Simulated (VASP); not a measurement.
A run of VASP 6.6.1 is set up as follows.

Contents of INCAR:

```
SYSTEM = RaB
  ALGO = Fast
  EDIFF = 1E-7
  EDIFFG = -0.01
  ENCUT = 600
  GGA = PS
  IBRION = 2
  ISIF = 4
  ISMEAR = 0
  LASPH = .TRUE.
  LCHARG = .FALSE.
  LREAL = .FALSE.
  LWAVE = .FALSE.
  NELM = 60
  NSW = 60
  PREC = Accurate
  SIGMA = 0.05
```

File KPOINTS:

```
k-points
0
G
  8 8 8
  0 0 0
```

POSCAR

```
RaB
1.0
    4.2327907899      0.0000000000      0.0000000000
   -2.1163953950      3.6657043530      0.0000000000
    0.0000000000      0.0000000000      3.7695083325
Ra B
1 1
Direct
    0.0000000000      0.0000000000      0.0000000000
    0.6666666667      0.3333333333      0.5000000000
```

Potentials or basis: VASP PAW PBE potentials, release 64 (Ra_sv, B).

Run with:

```bash
$ cat potpaw_PBE.64/Ra_sv/POTCAR potpaw_PBE.64/B/POTCAR > POTCAR
$ mpirun -np 1 vasp_std > vasp.out
```

Problem. What does it give for the band gap on the k mesh?

Solution. Zero (an odd number of electrons rules out a gap without spin polarisation).

Final structure:
```cif
data_structure
_symmetry_space_group_name_H-M 'P 1'
_symmetry_Int_Tables_number 1
_cell_length_a 4.2776
_cell_length_b 4.2776
_cell_length_c 3.6909
_cell_angle_alpha 90.000
_cell_angle_beta 90.000
_cell_angle_gamma 120.000
_cell_volume 58.49
loop_
_atom_site_label
_atom_site_type_symbol
_atom_site_fract_x
_atom_site_fract_y
_atom_site_fract_z
_atom_site_occupancy
Ra1 Ra 0.00000 0.00000 0.00000 1
B1 B 0.66667 0.33333 0.50000 1
```

Caveat: spin-orbit coupling is left out, which moves the levels of the heavy elements; an odd number of electrons without spin polarisation forces a metal; a magnetic or distorted state may lie lower.

Cost: the PBEsol cell relaxation behind this (2 atoms in its input) took 2.3 min of wall time on one MPI rank of Intel Xeon Platinum 8375C (Ice Lake). The host was shared with other jobs, which can slow a run.
